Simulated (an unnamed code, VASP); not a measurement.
## Ru in VASP and in the unnamed code

```
Ru
1.0
     2.67606    0.00000    0.00000
    -1.33803    2.31754    0.00000
     0.00000    0.00000    4.22260
Ru
2
Direct
  0.33333 0.66667 0.25000
  0.66667 0.33333 0.75000
```

Alike in both runs: functional LDA; k mesh 20 × 20 × 12; occupations fermi-dirac, width 0.1 eV; no spin polarisation.

The unnamed code relaxed the structure, and its values are those at the end. VASP's run is a single point on that final structure, the one shown.

|  | VASP | unnamed code |
| --- | --- | --- |
| version | VASP 6.6.1 | unnamed code |
| potentials or method | VASP PAW LDA potentials, release 64 (Ru_sv) | PAW with the unnamed code's default frozen-core files, scalar-relativistic |
| plane-wave cutoff (eV) | 560 | 420 |
| valence electrons in the cell | 32 | 32 |

```tsv
	VASP	unnamed code	unnamed code less VASP
pressure (GPa)	0.5	0.0	-0.56
```

LDA's correlation is that of Perdew and Zunger in VASP and of Perdew and Wang (1992) in the unnamed code.

Time and hardware:

|  | VASP | unnamed code |
| --- | --- | --- |
| wall time | not given | 19 s |
| run on | 1 core | 1 thread |
| processor | Intel Xeon 6975P-C (Granite Rapids) | Intel Xeon 6975P-C (Granite Rapids) |
| launch command | `mpirun -np 1 vasp_std > vasp.out` | `dft run input.yaml --threads 1 --pin off --max-ram 3072MiB --backend cpu --events-out ev --progress --plain --runs-dir out` |

Each run was timed once on a shared host, so it is rough. The unnamed code's time covers its whole relaxation, of 5 steps. The unnamed code was a development build.
